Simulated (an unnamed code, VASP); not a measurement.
One calculation of TiS2, two programs

```
Ti S
1.0
     3.41297    0.00000    0.00000
    -1.70648    2.95572    0.00000
     0.00000    0.00000    6.46792
Ti S
1 2
Direct
  0.00000 0.00000 0.00000
  0.33333 0.66667 0.21964
  0.66667 0.33333 0.78036
```

Alike in both runs: task single point; functional LDA; k mesh 12 × 12 × 6; occupations gaussian, width 0.05 eV; non-collinear spin, spin-orbit coupling.

```csv
,VASP,unnamed code
version,VASP 6.6.1,unnamed code
potentials or method,"VASP PAW LDA potentials, release 64 (Ti_sv, S)","plane waves, PAW"
plane-wave cutoff (eV),500,420
valence electrons in the cell,24,24
```

The unnamed code gave:

```
pressure (GPa)                                                : -5.5
traceless stress, the component that is largest in VASP (GPa) : 0.82
rms of the force components (eV/Å)                            : 0.209
```

Question: Estimate VASP's values.

Answer: Pressure (GPa): -5.5; traceless stress, the component that is largest in VASP (GPa): 0.84; rms of the force components (eV/Å): 0.200.

LDA's correlation is that of Perdew and Zunger in VASP and of Perdew and Wang (1992) in the unnamed code. Atom by atom the forces differ by 0.009 eV/Å (rms over components).

Run times:

- unnamed code: 7.8 s of wall time on 4 threads of an Arm Neoverse V2, started by `dft run input.yaml --threads 4 --pin off --max-ram 7168MiB --backend cpu --events-out ev --progress --plain --runs-dir out`.

Each time is that of a single run on a host shared with other jobs, which can slow it. A run may also have computed things that aren't shown. The unnamed code was a development build.
